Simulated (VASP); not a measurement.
# ZrS2: single point with PBE+D3(BJ)

System: ZrS2, a slab with vacuum.

```xyz
3
Lattice="3.4240 0.0000 0.0000 -1.7120 2.9653 0.0000 0.0000 0.0000 32.0000" Properties=species:S:1:pos:R:3 pbc="T T T"
Zr    0.0000    0.0000   16.0000
S     0.0000    1.9768   17.6440
S     0.0000    1.9768   14.3560
```

| Item | Value |
| --- | --- |
| Program | VASP 6.6.1 |
| Task | single point |
| Functional | PBE |
| Dispersion | D3(BJ) |
| Potentials or basis | VASP PAW PBE potentials, release 64 (Zr_sv, S) |
| Cutoff | 400 eV |
| k mesh | 9 × 9 × 1 |
| Occupations | gaussian, width 0.02 eV |
| Spin | no spin polarisation |

The largest force is 0.539 eV/Å. The band gap on the k mesh is 0.98 eV (least direct gap 1.18 eV) and the dispersion energy per atom is -0.270 eV.

Forces on the atoms (eV/Å):
```
Zr   0.000  0.000  0.000
S    0.000  0.000 -0.539
S    0.000  0.000  0.539
```

Levels at points of the mesh, in eV from the valence-band top:
| k point | band 10 | band 11 | band 12 | band 13 | band 14 | band 15 |
| --- | --- | --- | --- | --- | --- | --- |
| (0.00, 0.00, 0.00) | -0.59 | -0.11 | -0.11 | 2.16 | 4.05 | 4.05 |

Run time: 82 s on 1 thread of Intel Xeon 8481C, with other jobs on the host, peak memory 0.35 GiB.
